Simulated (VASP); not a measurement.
Mn:

```
CELL_PARAMETERS angstrom
2.48365 0.00000 0.00000
-1.24182 2.15090 0.00000
0.00000 0.00000 4.02620
ATOMIC_POSITIONS crystal
Mn 0.33333 0.66667 0.25000
Mn 0.66667 0.33333 0.75000
```

This isn't the form of Mn at room conditions, which is a 58-atom cubic cell.

Base run:

```yaml
Program: VASP 6.6.1
Functional: PBE
Potentials_or_basis: VASP PAW PBE potentials, release 64 (Mn_sv)
Cutoff: 680 eV
k_mesh: 10 × 10 × 6
Occupations: fermi-dirac, width 0.05 eV
Spin: collinear spin, ferromagnetic start
Starting_moments: "[1.0, 1.0] μB"
Fixed_moment: 2 μB
```

Its results: pressure 4.7 GPa; site moments Mn +0.92 μB.

Q: The run is repeated on the same cell with these changes: fixed moment from 2 μB to 8 μB; moments at the start from [1.0, 1.0] to [4.0, 4.0]. What comes out?

A: Pressure 101.8 GPa; site moments Mn +3.54 μB.

Caveats: the cell stands under pressure; the total moment is fixed, so each spin has its own Fermi level and the state may be an excited one.

Cost: of two timed runs behind this (PBE single point; inputs of 2 atoms), the shorter needed 58 s of wall time and the longer 86 s, on one MPI rank of AMD EPYC 9R45 (Zen 5) or Intel Xeon Platinum 8259CL (Skylake/Cascade Lake). The hosts were shared with other jobs, which can slow a run.
